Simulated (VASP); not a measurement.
# Al2Pt (Fm-3m) in VASP: relaxation of cell and atoms with PBE

Aim: the relaxation of cell and atoms of Al2Pt with PBE.

Everything below comes from runs of VASP 6.6.1. Logs are shortened: lines on timing, memory, paths and dates and some standing lists are left out, and cuts for length are marked.

**1. The cell of the first run**

Symmetry: Fm-3m, No. 225, cubic system. The conventional cell has a = 5.910 Å, b = 5.910 Å, c = 5.910 Å, α = 90.00°, β = 90.00°, γ = 90.00°. Within 3.4 Å of Al (site symmetry -43m) lie 4 Pt at 2.56 Å and 6 Al at 2.96 Å. Within 3.4 Å of Pt (site symmetry m-3m) lie 8 Al at 2.56 Å.

**2. Relaxation of cell and atoms, PBE**

Input file INCAR:

```
SYSTEM = Al2Pt
PREC = Accurate
ENCUT = 500
EDIFF = 1E-7
ISMEAR = 0
SIGMA = 0.1
LREAL = .False.
LASPH = .True.
NELM = 120
ALGO = Normal
ISIF = 3
LWAVE = .False.
LCHARG = .False.
GGA = PE
IBRION = 2
NSW = 100
EDIFFG = -0.005
GGA_COMPAT = .False.
NELMIN = 4
```

Input file KPOINTS:

```
Automatic mesh
0
Gamma
  12 12 12
  0 0 0
```

Input file POSCAR:

```
Al2Pt
1.0
    0.0000000000      2.9550006156      2.9550006156
    2.9550006156      0.0000000000      2.9550006156
    2.9550006156      2.9550006156      0.0000000000
Al Pt
2 1
Direct
    0.2500000000      0.2500000000      0.2500000000
    0.7500000000      0.7500000000      0.7500000000
    0.0000000000      0.0000000000      0.0000000000
```

Potentials or basis: VASP PAW PBE potentials, release 64 (Al, Pt).

Started as:

```sh
$ cat potpaw_PBE.64/Al/POTCAR potpaw_PBE.64/Pt/POTCAR > POTCAR
$ mpirun -np 1 vasp_std > vasp.out
```

OUTCAR:

```text
SYSTEM = Al2Pt
   PREC = Accurate
   ENCUT = 500
   EDIFF = 1E-7
   ISMEAR = 0
   LREAL = .False.
   LASPH = .True.
   NELM = 120
   ISIF = 3
   GGA = PE
   IBRION = 2
   NSW = 100
   EDIFFG = -0.005
   NELMIN = 4

 ion  position               nearest neighbor table
   1  0.250  0.250  0.250-   3 2.56   3 2.56   3 2.56   3 2.56   2 2.96   2 2.96   2 2.96   2 2.96
                             2 2.96   2 2.96
   2  0.750  0.750  0.750-   3 2.56   3 2.56   3 2.56   3 2.56   1 2.96   1 2.96   1 2.96   1 2.96
                             1 2.96   1 2.96
   3  0.000  0.000  0.000-   2 2.56   2 2.56   2 2.56   1 2.56   2 2.56   1 2.56   1 2.56   1 2.56

  LATTYP: Found a face centered cubic cell.
 ALAT       =     5.9100012312

  Lattice vectors:

 A1 = (   0.0000000000,   2.9550006156,   2.9550006156)
 A2 = (   2.9550006156,   0.0000000000,   2.9550006156)
 A3 = (   2.9550006156,   2.9550006156,   0.0000000000)

Analysis of symmetry for initial positions (statically):
=====================================================================
 Subroutine PRICEL returns:
 Original cell was already a primitive cell.

 Routine SETGRP: Setting up the symmetry group for a
 face centered cubic supercell.

 Subroutine GETGRP returns: Found 48 space group operations
 (whereof 48 operations were pure point group operations)
 out of a pool of 48 trial point group operations.

The static configuration has the point symmetry O_h .

Analysis of symmetry for dynamics (positions and initial velocities):
=====================================================================
 Subroutine PRICEL returns:
 Original cell was already a primitive cell.

 Routine SETGRP: Setting up the symmetry group for a
 face centered cubic supercell.

 Subroutine GETGRP returns: Found 48 space group operations
 (whereof 48 operations were pure point group operations)
 out of a pool of 48 trial point group operations.

The dynamic configuration has the point symmetry O_h .

 Subroutine INISYM returns: Found 48 space group operations
 (whereof 48 operations are pure point group operations),
 and found     1 'primitive' translations

----------------------------------------------------------------------------------------

                                     Primitive cell

  volume of cell :      51.6063

  direct lattice vectors                    reciprocal lattice vectors
     0.000000000  2.955000616  2.955000616    -0.169204702  0.169204702  0.169204702
     2.955000616  0.000000000  2.955000616     0.169204702 -0.169204702  0.169204702
     2.955000616  2.955000616  0.000000000     0.169204702  0.169204702 -0.169204702

  length of vectors
     4.179001947  4.179001947  4.179001947     0.293071142  0.293071142  0.293071142

  position of ions in fractional coordinates (direct lattice)
     0.250000000  0.250000000  0.250000000
     0.750000000  0.750000000  0.750000000
     0.000000000  0.000000000  0.000000000

  ion indices of the primitive-cell ions
   primitive index   ion index
                 1           1
                 2           2
                 3           3

----------------------------------------------------------------------------------------

 KPOINTS: Automatic mesh

Automatic generation of k-mesh.
 Grid dimensions read from file:
 generate k-points for:   12   12   12

 Generating k-lattice:

  Cartesian coordinates                     Fractional coordinates (reciprocal lattice)
    -0.014100392  0.014100392  0.014100392     0.083333333  0.000000000  0.000000000
     0.014100392 -0.014100392  0.014100392     0.000000000  0.083333333  0.000000000
     0.014100392  0.014100392 -0.014100392     0.000000000  0.000000000  0.083333333

  Length of vectors
     0.024422595  0.024422595  0.024422595

  Shift w.r.t. Gamma in fractional coordinates (k-lattice)
     0.000000000  0.000000000  0.000000000

 Subroutine IBZKPT returns following result:
 ===========================================

 Found     72 irreducible k-points:

 Following reciprocal coordinates:
            Coordinates               Weight
  0.000000  0.000000  0.000000      1.000000
  0.083333  0.000000  0.000000      8.000000
  0.166667  0.000000  0.000000      8.000000
  0.250000  0.000000  0.000000      8.000000
  0.333333  0.000000  0.000000      8.000000
  0.416667  0.000000  0.000000      8.000000
[... 16 lines left out ...]
  0.500000  0.166667  0.000000     24.000000
 -0.416667  0.166667  0.000000     24.000000
 [... further k-points ...]
   k-points           NKPTS =     72   k-points in BZ     NKDIM =     72   number of bands    NBANDS=     12
   number of dos      NEDOS =    301   number of ions     NIONS =      3
   total plane-waves  NPLWV =  27000
   dimension x,y,z NGX =    30 NGY =   30 NGZ =   30
   dimension x,y,z NGXF=    60 NGYF=   60 NGZF=   60
   ions per type =               2   1
   NGX,Y,Z   is equivalent  to a cutoff of  11.93, 11.93, 11.93 a.u.
   NGXF,Y,Z  is equivalent  to a cutoff of  23.87, 23.87, 23.87 a.u.
 SYSTEM =  Al2Pt
   PREC   = accura    normal or accurate (medium, high low for compatibility)
   ISTART =      0    job   : 0-new  1-cont  2-samecut
   ICHARG =      2    charge: 1-file 2-atom 10-const
   ISPIN  =      1    spin polarized calculation?
   LNONCOLLINEAR =      F non collinear calculations
   LSORBIT =      F    spin-orbit coupling
   LASPH  =      T    aspherical Exc in radial PAW
   ENCUT  =  500.0 eV  36.75 Ry    6.06 a.u.   7.62  7.62  7.62*2*pi/ulx,y,z
   NELM   =    120;   NELMIN=  4; NELMDL= -5     # of ELM steps
   EDIFF  = 0.1E-06   stopping-criterion for ELM
   LREAL  =      F    real-space projection
   EDIFFG = -.5E-02   stopping-criterion for IOM
   NSW    =    100    number of steps for IOM
   IBRION =      2    ionic relax: 0-MD 1-quasi-New 2-CG
   NFREE  =      1    steps in history (QN), initial steepest desc. (CG)
   ISIF   =      3    stress and relaxation
   ISYM   =      2    0-nonsym 1-usesym 2-fastsym
   POTIM  = 0.5000    time-step for ionic-motion
   TEBEG  =    0.0;   TEEND  =   0.0 temperature during run
   PSTRESS=    0.0 pullay stress
   NELECT =      16.0000    total number of electrons
   NUPDOWN=      -1.0000    fix difference up-down
   EMIN   =  10.00;   EMAX   =-10.00  energy-range for DOS
   EFERMI =   0.00;   METHOD = LEGACY
   ISMEAR =     0;   SIGMA  =   0.10  broadening in eV -4-tet -1-fermi 0-gaus
   EFERMI_NEDOS =   21; number of points for ismear=-14 and -15
   IALGO  =     38    algorithm
   IMIX   =      4    mixing-type and parameters
     AMIX     =   0.40;   BMIX     =  1.00
     AMIX_MAG =   1.60;   BMIX_MAG =  1.00
  volume/ion in A,a.u.               =      17.20       116.09
  Fermi-wavevector in a.u.,A,eV,Ry     =   1.108019  2.093853 16.703959  1.227706
  Thomas-Fermi vector in A             =   2.244541
   LORBIT       =      0    0 simple, 1 ext, 2 COOP (PROOUT), +10 PAW based schemes
   GGA     = PE    functional components
   LHFCALC =     F    Hartree Fock is set to
   AEXX    =    0.0000 exact exchange contribution
   IVDW    =     0    specifies the selected vdW correction
   LEPSILON=     F    determine dielectric tensor
   LRPA    =     F    only Hartree local field effects (RPA)
 conjugate gradient relaxation of ions
 non-spin polarized calculation
 Gauss-broadening in eV      SIGMA  =   0.10
  energy-cutoff  :      500.00
  volume of cell :       51.61
 maximum number of plane-waves:      1363
   NGX = 15   NGY = 15   NGZ = 15

--------------------------------------- Ionic step        1  -------------------------------------------

 number of electron      16.0000002 magnetization

 Free energy of the ion-electron system (eV)
  ---------------------------------------------------
  ext. energy  EPLUGINS =         0.00000000
  ---------------------------------------------------
  free energy    TOTEN  =       -16.24945557 eV

  energy without entropy =      -16.24368842  energy(sigma->0) =      -16.24657199

------------------------ aborting loop because EDIFF is reached ----------------------------------------

  FORCE on cell =-STRESS in cart. coord.  units (eV):
  Direction    XX          YY          ZZ          XY          YZ          ZX
  --------------------------------------------------------------------------------------
  -------------------------------------------------------------------------------------
  Total        0.7436864      0.7436864      0.7436864      0.0000000      0.0000000      0.0000000
  in kB       23.0886049     23.0886049     23.0886049      0.0000000      0.0000000      0.0000000
  external PRESSURE =      23.0886049 kB  Pullay stress =       0.0000000 kB
[... 59 lines left out ...]
  energy  without entropy=      -16.2425784132  energy(sigma->0) =      -16.24552776

--------------------------------------- Ionic step        3  -------------------------------------------

 number of electron      16.0000002 magnetization

 Free energy of the ion-electron system (eV)
  ---------------------------------------------------
  ext. energy  EPLUGINS =         0.00000000
  ---------------------------------------------------
  free energy    TOTEN  =       -16.25573605 eV

  energy without entropy =      -16.24990579  energy(sigma->0) =      -16.25282092

 E-fermi :   7.7281     XC(G=0): -10.6264

 val. band max:        7.6982552163   @ k =   0.2500   0.2500   0.0000
 cond. band min:       7.7313647441   @ k =   0.3333   0.2500   0.0000
 fundamental gap:      0.0331095279
 Fermi energy:         7.7281078509

 k-point     1 :       0.0000    0.0000    0.0000
  band No.  band energies     occupation
      1      -2.4085      2.00000
      2       2.7354      2.00000
      3       2.7354      2.00000
      4       2.7354      2.00000
      5       4.0723      2.00000
      6       4.0723      2.00000
      7      10.5271      0.00000
      8      11.5095      0.00000
      9      11.5095      0.00000
     10      11.5095      0.00000
     11      13.0132      0.00000
     12      13.0132      0.00000
[... 331 lines left out ...]
 k-point    24 :      -0.4167    0.1667    0.0000
  band No.  band energies     occupation
      1       0.2049      2.00000
      2       1.7110      2.00000
      3       2.9517      2.00000
      4       3.2575      2.00000
      5       3.8279      2.00000
      6       4.1637      2.00000
      7       4.5288      2.00000
      8       7.2124      2.00000
      9       8.3549      0.00000
     10      11.1674      0.00000
     11      13.2714      0.00000
     12      13.6030      0.00000

 [... further k-points ...]
[... 5 lines left out ...]
  --------------------------------------------------------------------------------------
  -------------------------------------------------------------------------------------
  Total        0.0041321      0.0041321      0.0041321     -0.0000000      0.0000000      0.0000000
  in kB        0.1261140      0.1261140      0.1261140     -0.0000000      0.0000000      0.0000000
  external PRESSURE =       0.1261140 kB  Pullay stress =       0.0000000 kB
[... 18 lines left out ...]
  FREE ENERGIE OF THE ION-ELECTRON SYSTEM (eV)
  ---------------------------------------------------
  free  energy   TOTEN  =       -16.2557360528 eV

  energy  without entropy=      -16.2499057854  energy(sigma->0) =      -16.25282092

 reached required accuracy - stopping structural energy minimisation
```

Run time: 58 s. Hardware: 1 thread of Intel Xeon 8481C, shared host; peak memory 0.21 GiB.

What came out:

```yaml
Free_energy: -16.2557 eV
Relaxed_volume: 17.50 Å³/atom
Relaxed_cell: a = 4.203 Å, b = 4.203 Å, c = 4.203 Å, α = 60.00°, β = 60.00°, γ = 60.00°
Space_group_after_relaxing_to_0.1_Å: Fm-3m (No. 225)
Energy_gained_by_relaxing: 2.1 meV/atom
Ionic_steps: 3
Pressure_after_relaxing: 0.0 GPa
Band_gap_on_the_k_mesh: zero (bands 8 and 9 overlap by 5.38 eV)
```

Step by step:
| step | energy change (eV) | largest force (eV/Å) | pressure (GPa) | volume (Å³) |
| --- | --- | --- | --- | --- |
| 1 | 0.0000 | 0.0000 | 2.31 | 51.61 |
| 2 | 0.0010 | 0.0000 | -2.31 | 53.48 |
| 3 | -0.0063 | 0.0000 | 0.01 | 52.50 |

Final structure:
```xyz
3
Lattice="0.0000 2.9719 2.9719 2.9719 0.0000 2.9719 2.9719 2.9719 0.0000" Properties=species:S:1:pos:R:3 pbc="T T T"
Al    1.4859    1.4859    1.4859
Al    4.4578    4.4578    4.4578
Pt    0.0000    0.0000    0.0000
```

Caveat: spin-orbit coupling is left out, which moves the levels of the heavy elements. Zero-point motion and thermal expansion aren't in these numbers.

The gap in the log of VASP goes by the Fermi energy; the results here count the filled bands.